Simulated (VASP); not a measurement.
Here is a VASP 6.6.1 calculation.

Contents of INCAR:

```
SYSTEM = HfN
ALGO = Normal ; EDIFF = 1E-7
EDIFFG = -0.005 ; ENCUT = 600
GGA = PS ; GGA_COMPAT = .False.
IBRION = 2 ; ISIF = 3
ISMEAR = -1 ; LASPH = .True.
LCHARG = .False. ; LREAL = .False.
LWAVE = .False. ; NELM = 120
NELMIN = 4 ; NSW = 80
PREC = Accurate ; SIGMA = 0.05
```

The input KPOINTS:

```
k-points
0
Gamma
  10 10 10
  0 0 0
```

POSCAR

```
HfN
1.0
    0.0000000000      2.2560000000      2.2560000000
    2.2560000000      0.0000000000      2.2560000000
    2.2560000000      2.2560000000      0.0000000000
Hf N
1 1
Direct
    0.0000000000      0.0000000000      0.0000000000
    0.5000000000      0.5000000000      0.5000000000
```

Potentials or basis: VASP PAW PBE potentials, release 64 (Hf_pv, N).

Command:

```sh
$ cat potpaw_PBE.64/Hf_pv/POTCAR potpaw_PBE.64/N/POTCAR > POTCAR
$ mpirun -np 1 vasp_std > vasp.out
```

Q: Estimate the space group after relaxing (to 0.1 Å).

A: Fm-3m (No. 225).

Q: Estimate the relaxed volume.

A: 11.31 Å³/atom.

Final structure:
```
Hf N
1.0
     0.00000    2.24498    2.24498
     2.24498    0.00000    2.24498
     2.24498    2.24498    0.00000
Hf N
1 1
Cartesian
  0.0000 0.0000 0.0000
  2.2450 2.2450 2.2450
```

Caveat: the PAW data sets were made with another functional, which shifts forces and pressure a little; an odd number of electrons without spin polarisation forces a metal; a magnetic or distorted state may lie lower.

Run time: the PBEsol cell relaxation behind this (2 atoms in its input) took 71 s on one MPI rank of Intel Xeon 8259CL. The host was shared, so the time is rough.
